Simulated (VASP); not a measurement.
# Au (P-1) in VASP: single point with r2SCAN

Aim: the single point of Au with r2SCAN.

All numbers are computed with VASP 6.6.1; they aren't measurements. Logs are shortened: lines on timing, memory, paths and dates and some standing lists are left out, and cuts for length are marked.

## Step 1: The cell of the first run

The typed cell holds 2 atoms: a = 2.900 Å, b = 2.900 Å, c = 4.880 Å, α = 90.00°, β = 90.00°, γ = 120.00°.

## Step 2: Single point, r2SCAN (atom 1 (Au) moved by (-0.200, -0.200) A along [1 1 0] and z)

POSCAR reads:

```
Au
1.0
    2.8999984104      0.0000000000      0.0000000000
   -1.4499992052      2.5114722944      0.0000000000
    0.0000000000      0.0000000000      4.8800000000
Au
2
Direct
    0.2564122517      0.6103565268      0.7090163934
    0.6666666667      0.3333333333      0.2500000000
```

INCAR.step1 reads:

```
PREC = Accurate
ENCUT = 550
ISMEAR = 0
SIGMA = 0.15
LREAL = False
LASPH = True
NELM = 120
NBANDS = 18
GGA = PE
ALGO = Normal
EDIFF = 1E-5
LWAVE = True
LCHARG = False
GGA_COMPAT = False
KPAR = 4
```

INCAR.step2 reads:

```
PREC = Accurate
ENCUT = 550
EDIFF = 1E-6
ISMEAR = 0
SIGMA = 0.15
LREAL = False
LASPH = True
NELM = 120
ALGO = Normal
ISIF = 2
LWAVE = False
LCHARG = True
METAGGA = R2SCAN
LMIXTAU = True
LVHAR = True
NBANDS = 18
ISTART = 1
GGA_COMPAT = False
KPAR = 4
```

KPOINTS reads:

```
Automatic mesh
0
Gamma
  18 18 10
```

Potentials or basis: VASP PAW PBE potentials, release 64 (Au).

Launch:

```console
$ cat potpaw_PBE.64/Au/POTCAR > POTCAR
$ cp INCAR.step1 INCAR
$ mpirun -np 4 vasp_std > vasp.out
$ cp INCAR.step2 INCAR
$ mpirun -np 4 vasp_std > vasp.out
```

OUTCAR:

```text
PREC = Accurate
   ENCUT = 550
   EDIFF = 1E-6
   ISMEAR = 0
   LREAL = False
   LASPH = True
   NELM = 120
   ISIF = 2
   METAGGA = R2SCAN
   ISTART = 1

 ion  position               nearest neighbor table
   1  0.256  0.610  0.709-   2 2.69   2 2.83   2 2.89   2 3.03   2 3.16   2 3.21
   2  0.667  0.333  0.250-   1 2.69   1 2.83   1 2.89   1 3.03   1 3.16   1 3.21

  LATTYP: Found a hexagonal cell.
 ALAT       =     2.8999984104
 C/A-ratio  =     1.6827595431

  Lattice vectors:

 A1 = (   2.8999984104,   0.0000000000,   0.0000000000)
 A2 = (  -1.4499992052,   2.5114722944,   0.0000000000)
 A3 = (   0.0000000000,   0.0000000000,   4.8800000000)

Analysis of symmetry for initial positions (statically):
=====================================================================
 Subroutine PRICEL returns:
 Original cell was already a primitive cell.

 Routine SETGRP: Setting up the symmetry group for a
 hexagonal supercell.

 Subroutine GETGRP returns: Found  2 space group operations
 (whereof  1 operations were pure point group operations)
 out of a pool of 24 trial point group operations.

The static configuration has the point symmetry C_1 .
 The point group associated with its full space group is S_2 .

Analysis of symmetry for dynamics (positions and initial velocities):
=====================================================================
 Subroutine PRICEL returns:
 Original cell was already a primitive cell.

 Routine SETGRP: Setting up the symmetry group for a
 hexagonal supercell.

 Subroutine GETGRP returns: Found  2 space group operations
 (whereof  1 operations were pure point group operations)
 out of a pool of 24 trial point group operations.

The dynamic configuration has the point symmetry C_1 .
 The point group associated with its full space group is S_2 .

 Subroutine INISYM returns: Found  2 space group operations
 (whereof  1 operations are pure point group operations),
 and found     1 'primitive' translations

----------------------------------------------------------------------------------------

                                     Primitive cell

  volume of cell :      35.5423

  direct lattice vectors                    reciprocal lattice vectors
     2.899998410  0.000000000  0.000000000     0.344827775  0.199086409  0.000000000
    -1.449999205  2.511472294  0.000000000     0.000000000  0.398172818  0.000000000
     0.000000000  0.000000000  4.880000000     0.000000000  0.000000000  0.204918033

  length of vectors
     2.899998410  2.899998410  4.880000000     0.398172818  0.398172818  0.204918033

  position of ions in fractional coordinates (direct lattice)
     0.256412252  0.610356527  0.709016393
     0.666666667  0.333333333  0.250000000

  ion indices of the primitive-cell ions
   primitive index   ion index
                 1           1
                 2           2

----------------------------------------------------------------------------------------

 KPOINTS: Automatic mesh

Automatic generation of k-mesh.
 Grid dimensions read from file:
 generate k-points for:   18   18   10

 Generating k-lattice:

  Cartesian coordinates                     Fractional coordinates (reciprocal lattice)
     0.019157099  0.011060356  0.000000000     0.055555556  0.000000000  0.000000000
     0.000000000  0.022120712  0.000000000     0.000000000  0.055555556  0.000000000
     0.000000000  0.000000000  0.020491803     0.000000000  0.000000000  0.100000000

  Length of vectors
     0.022120712  0.022120712  0.020491803

  Shift w.r.t. Gamma in fractional coordinates (k-lattice)
     0.000000000  0.000000000  0.000000000

 Subroutine IBZKPT returns following result:
 ===========================================

 Found   1624 irreducible k-points:

 Following reciprocal coordinates:
            Coordinates               Weight
  0.000000  0.000000  0.000000      1.000000
  0.055556  0.000000  0.000000      2.000000
  0.000000  0.055556  0.000000      2.000000
 -0.055556  0.055556  0.000000      2.000000
  0.111111  0.000000  0.000000      2.000000
  0.000000  0.111111  0.000000      2.000000
[... 16 lines left out ...]
  0.444444 -0.000000  0.000000      2.000000
  0.000000  0.444444  0.000000      2.000000
 [... further k-points ...]
   k-points           NKPTS =   1624   k-points in BZ     NKDIM =   1624   number of bands    NBANDS=     18
   number of dos      NEDOS =    301   number of ions     NIONS =      2
   total plane-waves  NPLWV =  23040
   dimension x,y,z NGX =    24 NGY =   24 NGZ =   40
   dimension x,y,z NGXF=    48 NGYF=   48 NGZF=   80
   ions per type =               2
   NGX,Y,Z   is equivalent  to a cutoff of  13.76, 13.76, 13.63 a.u.
   NGXF,Y,Z  is equivalent  to a cutoff of  27.52, 27.52, 27.25 a.u.
 SYSTEM =  unknown system
   PREC   = accura    normal or accurate (medium, high low for compatibility)
   ISTART =      1    job   : 0-new  1-cont  2-samecut
   ICHARG =      0    charge: 1-file 2-atom 10-const
   ISPIN  =      1    spin polarized calculation?
   LNONCOLLINEAR =      F non collinear calculations
   LSORBIT =      F    spin-orbit coupling
   LASPH  =      T    aspherical Exc in radial PAW
   ENCUT  =  550.0 eV  40.42 Ry    6.36 a.u.   5.55  5.55  9.33*2*pi/ulx,y,z
   NELM   =    120;   NELMIN=  2; NELMDL=  0     # of ELM steps
   EDIFF  = 0.1E-05   stopping-criterion for ELM
   LREAL  =      F    real-space projection
   EDIFFG = 0.1E-04   stopping-criterion for IOM
   NSW    =      0    number of steps for IOM
   IBRION =     -1    ionic relax: 0-MD 1-quasi-New 2-CG
   NFREE  =      0    steps in history (QN), initial steepest desc. (CG)
   ISIF   =      2    stress and relaxation
   ISYM   =      2    0-nonsym 1-usesym 2-fastsym
   POTIM  = 0.5000    time-step for ionic-motion
   TEBEG  =    0.0;   TEEND  =   0.0 temperature during run
   PSTRESS=    0.0 pullay stress
   NELECT =      22.0000    total number of electrons
   NUPDOWN=      -1.0000    fix difference up-down
   EMIN   =  10.00;   EMAX   =-10.00  energy-range for DOS
   EFERMI =   0.00;   METHOD = LEGACY
   ISMEAR =     0;   SIGMA  =   0.15  broadening in eV -4-tet -1-fermi 0-gaus
   EFERMI_NEDOS =   21; number of points for ismear=-14 and -15
   IALGO  =     38    algorithm
   IMIX   =      4    mixing-type and parameters
     AMIX     =   0.40;   BMIX     =  1.00
     AMIX_MAG =   1.60;   BMIX_MAG =  1.00
  volume/ion in A,a.u.               =      17.77       119.93
  Fermi-wavevector in a.u.,A,eV,Ry     =   1.395191  2.636529 26.484537  1.946559
  Thomas-Fermi vector in A             =   2.518667
   LORBIT       =      0    0 simple, 1 ext, 2 COOP (PROOUT), +10 PAW based schemes
   METAGGA = R2SCAN    functional components
   LHFCALC =     F    Hartree Fock is set to
   AEXX    =    0.0000 exact exchange contribution
   IVDW    =     0    specifies the selected vdW correction
   LEPSILON=     F    determine dielectric tensor
   LRPA    =     F    only Hartree local field effects (RPA)
 non-spin polarized calculation
 Gauss-broadening in eV      SIGMA  =   0.15
  energy-cutoff  :      550.00
  volume of cell :       35.54
 maximum number of plane-waves:      1065
 NGX is ok and might be reduce to    24

 number of electron      22.0000001 magnetization

 Free energy of the ion-electron system (eV)
  ---------------------------------------------------
  ext. energy  EPLUGINS =         0.00000000
  ---------------------------------------------------
  free energy    TOTEN  =      -101.02570672 eV

  energy without entropy =     -101.01723619  energy(sigma->0) =     -101.02147146

 E-fermi :   8.6668     XC(G=0): -13.3047

 val. band max:        8.6637297737   @ k =   0.1667   0.1667   0.3000
 cond. band min:       8.6700723730   @ k =   0.3889  -0.3333   0.4000
 fundamental gap:      0.0063425993
 Fermi energy:         8.6668214013

 k-point     1 :       0.0000    0.0000    0.0000
  band No.  band energies     occupation
      1      -1.0505      2.00000
      2       1.2779      2.00000
      3       3.6233      2.00000
      4       3.9164      2.00000
      5       3.9970      2.00000
      6       4.1322      2.00000
[... 10 lines left out ...]
     17      27.2319      0.00000
     18      28.3446      0.00000

 k-point     2 :       0.0556    0.0000    0.0000
  band No.  band energies     occupation
      1      -0.9513      2.00000
      2       1.3616      2.00000
      3       3.5893      2.00000
      4       3.9062      2.00000
      5       4.0551      2.00000
      6       4.1810      2.00000
[... 10 lines left out ...]
     17      26.8077      0.00000
     18      27.5510      0.00000

 k-point     3 :       0.0000    0.0556    0.0000
  band No.  band energies     occupation
      1      -0.9532      2.00000
      2       1.3546      2.00000
      3       3.6103      2.00000
      4       3.9706      2.00000
      5       4.0067      2.00000
      6       4.1215      2.00000
[... 10 lines left out ...]
     17      26.6828      0.00000
     18      27.8823      0.00000

 k-point     4 :      -0.0556    0.0556    0.0000
  band No.  band energies     occupation
      1      -0.9526      2.00000
      2       1.3571      2.00000
      3       3.6102      2.00000
      4       3.9408      2.00000
      5       4.0358      2.00000
      6       4.1079      2.00000
[... 375 lines left out ...]
      4       3.8621      2.00000
      5       4.3261      2.00000
      6       4.4907      2.00000
[... 10 lines left out ...]
     17      22.1896      0.00000
     18      24.9780      0.00000

 k-point    23 :       0.4444   -0.0000    0.0000
  band No.  band energies     occupation
      1       1.7968      2.00000
      2       2.0166      2.00000
      3       2.4444      2.00000
      4       3.8413      2.00000
      5       4.0444      2.00000
      6       4.4249      2.00000
[... 10 lines left out ...]
     17      20.4509      0.00000
     18      24.5254      0.00000

 k-point    24 :       0.0000    0.4444    0.0000
  band No.  band energies     occupation
      1       1.6036      2.00000
      2       1.7735      2.00000
      3       2.2146      2.00000
      4       3.8213      2.00000
      5       4.3873      2.00000
      6       4.6442      2.00000
[... 10 lines left out ...]
     17      21.7045      0.00000
     18      24.4571      0.00000

 [... further k-points ...]

------------------------ aborting loop because EDIFF is reached ----------------------------------------

  FORCE on cell =-STRESS in cart. coord.  units (eV):
  Direction    XX          YY          ZZ          XY          YZ          ZX
  --------------------------------------------------------------------------------------
  -------------------------------------------------------------------------------------
  Total        0.4582319      0.1821225      1.0733719      0.1466690      0.2918484      0.4060148
  in kB       20.6561761      8.2097160     48.3854531      6.6115453     13.1559431     18.3023324
  external PRESSURE =      25.7504484 kB  Pullay stress =       0.0000000 kB

 VOLUME and BASIS-vectors are now :
 -----------------------------------------------------------------------------
  energy-cutoff  :      550.00
  volume of cell :       35.54
      direct lattice vectors                 reciprocal lattice vectors
     2.899998410  0.000000000  0.000000000     0.344827775  0.199086409  0.000000000
    -1.449999205  2.511472294  0.000000000     0.000000000  0.398172818  0.000000000
     0.000000000  0.000000000  4.880000000     0.000000000  0.000000000  0.204918033

 POSITION                                       TOTAL-FORCE (eV/Angst)
 -----------------------------------------------------------------------------------
     -0.14142      1.53289      3.46000         0.189550      0.116493      1.447054
      1.45000      0.83716      1.22000        -0.189550     -0.116493     -1.447054
 -----------------------------------------------------------------------------------
    total drift:                                0.000003      0.000005     -0.000003

  FREE ENERGIE OF THE ION-ELECTRON SYSTEM (eV)
  ---------------------------------------------------
  free  energy   TOTEN  =      -101.0257067236 eV

  energy  without entropy=     -101.0172361878  energy(sigma->0) =     -101.02147146
```

Wall time 6.8 min (4 MPI ranks of Intel Xeon 6975P-C (Granite Rapids), shared host); peak memory 0.93 GiB.

Results:

| Item | Value |
| --- | --- |
| Free energy | -101.0257 eV |
| Pressure | 2.6 GPa |
| Largest force | 1.464 eV/Å |
| Band gap on the k mesh | zero (bands 11 and 12 overlap by 6.51 eV) |

Forces in eV/Å, atoms in the order of the input:
```
Au   0.190  0.116  1.447
Au  -0.190 -0.116 -1.447
```

Levels at points of the mesh, in eV from the Fermi level:
| k point | band 7 | band 8 | band 9 | band 10 | band 11 | band 12 | band 13 | band 14 | band 15 | band 16 |
| --- | --- | --- | --- | --- | --- | --- | --- | --- | --- | --- |
| (0.00, 0.00, 0.00) | -4.34 | -3.88 | -3.33 | -2.65 | -2.07 | -0.72 | 2.39 | 15.31 | 16.86 | 17.32 |
| (0.50, 0.00, 0.00) | -3.96 | -2.20 | -2.16 | -1.81 | 0.75 | 1.25 | 6.21 | 6.78 | 8.89 | 10.76 |
| (0.00, 0.50, 0.00) | -3.24 | -2.17 | -2.02 | -1.90 | 0.14 | 1.71 | 5.48 | 7.13 | 7.57 | 10.89 |
| (0.50, 0.50, 0.00) | -3.47 | -2.25 | -2.06 | -1.89 | 0.31 | 1.60 | 5.64 | 7.37 | 7.58 | 10.99 |
| (0.00, 0.00, 0.50) | -4.73 | -4.45 | -3.24 | -2.87 | -2.61 | -2.52 | 9.45 | 12.26 | 15.59 | 15.84 |
| (0.50, 0.00, 0.50) | -2.25 | -2.13 | -2.08 | -1.88 | 0.28 | 0.50 | 3.94 | 4.29 | 12.97 | 13.47 |
| (0.00, 0.50, 0.50) | -2.87 | -2.64 | -1.99 | -1.93 | 0.72 | 1.16 | 3.45 | 4.05 | 13.20 | 13.49 |
| (0.50, 0.50, 0.50) | -2.66 | -2.46 | -2.01 | -1.90 | 0.57 | 0.96 | 3.60 | 4.15 | 13.01 | 13.39 |

Caveat: the cell differs from its parent crystal (atom 1 (Au) moved by (-0.200, -0.200) A along [1 1 0] and z); the PAW data sets were made with another functional, which shifts forces and pressure a little; spin-orbit coupling is left out, which moves the levels of the heavy elements.
